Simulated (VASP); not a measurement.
Input of a VASP 6.6.1 run:

Contents of INCAR:

```
  PREC = Accurate
  ENCUT = 520
  EDIFF = 1E-7
  ISMEAR = 0
  SIGMA = 0.05
  LREAL = F
  LASPH = T
  NELM = 100
  ALGO = Normal
  ISIF = 2
  LWAVE = F
  LCHARG = F
  LDIPOL = T
  IDIPOL = 3
  DIPOL = 0.5 0.5 0.500
  GGA = PE
  NBANDS = 36
```

The input KPOINTS:

```
regular mesh
0
Gamma
  9 9 1
```

The input POSCAR:

```
AlN
1.0
    3.1302395629      0.0000000000      0.0000000000
   -1.5651197815      2.7108669814      0.0000000000
    0.0000000000      0.0000000000     28.1393661353
N Al
6 6
Direct
    0.3333333333      0.6666666667      0.2665305240
    0.6666666667      0.3333333333      0.3556935071
    0.3333333333      0.6666666667      0.4448564902
    0.6666666667      0.3333333333      0.5340194733
    0.3333333333      0.6666666667      0.6231824564
    0.6666666667      0.3333333333      0.7123454395
    0.6666666667      0.3333333333      0.2876545605
    0.3333333333      0.6666666667      0.3768175436
    0.6666666667      0.3333333333      0.4659805267
    0.3333333333      0.6666666667      0.5551435098
    0.6666666667      0.3333333333      0.6443064929
    0.3333333333      0.6666666667      0.7334694760
```

Potentials or basis: VASP PAW PBE potentials, release 64 (N, Al).

Command:

```sh
$ cat potpaw_PBE.64/N/POTCAR potpaw_PBE.64/Al/POTCAR > POTCAR
$ mpirun -np 1 vasp_std > vasp.out
```

**Question.** What does it give for the largest force?

**Answer.** 2.091 eV/Å.

**Question.** Predict the band gap on the k mesh.

**Answer.** Zero (bands 24 and 25 overlap by 0.30 eV).

Forces in eV/Å, atoms in the order of the input:
```
N    0.000  0.000  1.834
N    0.000  0.000  0.817
N    0.000  0.000  0.657
N    0.000  0.000  0.646
N    0.000  0.000  0.618
N    0.000  0.000  0.370
Al   0.000  0.000 -2.091
Al   0.000  0.000 -0.756
Al   0.000  0.000 -0.661
Al   0.000  0.000 -0.650
Al   0.000  0.000 -0.809
Al   0.000  0.000  0.026
```

The PBE single point behind this (12 atoms in its input) took 3.6 min on one MPI rank of AMD EPYC 9R45 (Zen 5). The host was shared with other jobs, which can slow a run.
